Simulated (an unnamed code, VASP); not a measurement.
## NaI: VASP beside the unnamed code

INCAR

```
PREC     = Accurate       # precision mode
ENCUT    = 500            # plane-wave cutoff, eV
EDIFF    = 1E-6           # SCF threshold, eV
ISMEAR   = 0              # smearing method
SIGMA    = 0.05           # smearing width, eV
LREAL    = False          # projectors in reciprocal space
LASPH    = True           # aspherical terms in the spheres
NELM     = 120            # most SCF steps
ALGO     = Normal         # electronic algorithm
ISIF     = 2              # what is computed and relaxed
LWAVE    = False          # write WAVECAR
LCHARG   = False          # write CHGCAR
GGA      = PE             # functional
NBANDS   = 14             # bands
GGA_COMPAT= False
```

KPOINTS

```
Automatic mesh
0
Gamma
  6 6 6
```

Contents of POSCAR:

```
NaI
1.0
    0.0000000000      3.2364000000      3.2364000000
    3.2364000000      0.0000000000      3.2364000000
    3.2364000000      3.2364000000      0.0000000000
Na I
1 1
Direct
    0.0231738969     -0.0231738969     -0.0695216908
    0.5000000000      0.5000000000      0.5000000000
```

Input for the unnamed code:

```yaml
crystal:
  lattice:
    - [0.0, 3.2364, 3.2364]
    - [3.2364, 0.0, 3.2364]
    - [3.2364, 3.2364, 0.0]
  atoms:
    - { symbol: Na, position: [0.0231738969, -0.0231738969, -0.0695216908] }
    - { symbol: I, position: [0.5, 0.5, 0.5] }
basis:
  ecutwfc: 420
kpoints:
  mp_grid: { grid: [6, 6, 6] }
hamiltonian:
  xc: pbe
scf:
  occupations: { method: gaussian, width: 0.05 }
output:
  forces: true
  stress: true
  eigenvalues: true
  write_density: true
  write_potential: true
  elf: true
  volumetric_format: npy
```

Alike in both runs: task single point; functional PBE; k mesh 6 × 6 × 6; occupations gaussian, width 0.05 eV; no spin polarisation.

```csv
,VASP,unnamed code
version,VASP 6.6.1,unnamed code
potentials or method,"VASP PAW PBE potentials, release 64 (Na_pv, I)","scalar-relativistic, plane waves, PAW"
plane-wave cutoff (eV),500,420
valence electrons in the cell,14,26
```

|  | VASP | unnamed code | unnamed code less VASP |
| --- | --- | --- | --- |
| gap on the k mesh at the Fermi level (eV) | 3.66 | 3.66 | +0.004 |
| least direct gap on the mesh (eV) | 3.66 | 3.66 | +0.004 |
| pressure (GPa) | 1.0 | 1.0 | -0.01 |
| traceless stress, the component that is largest in VASP (GPa) | 1.04 | 1.04 | -0.008 |
| rms of the force components (eV/Å) | 0.216 | 0.214 | -0.0019 |

Atom by atom the forces differ by 0.002 eV/Å (rms over components). The functional is the same, so the differences come from potentials, cutoffs and numerics. VASP's potentials hold 14 valence electrons a cell and the unnamed code's 26, so a difference there can come from the potentials and not from the codes.

Neither program's run includes spin-orbit coupling.

Run times:

- unnamed code: 8.5 s of wall time on 1 thread of an Arm Neoverse V2, started by `dft run input.yaml --threads 1 --pin off --max-ram 2560MiB --backend cpu --events-out ev --progress --plain --runs-dir out`.

Each run was timed once on a shared host, so it is rough. A run may also have computed things that aren't shown. The unnamed code was a development build. These times show the scale of the cost.
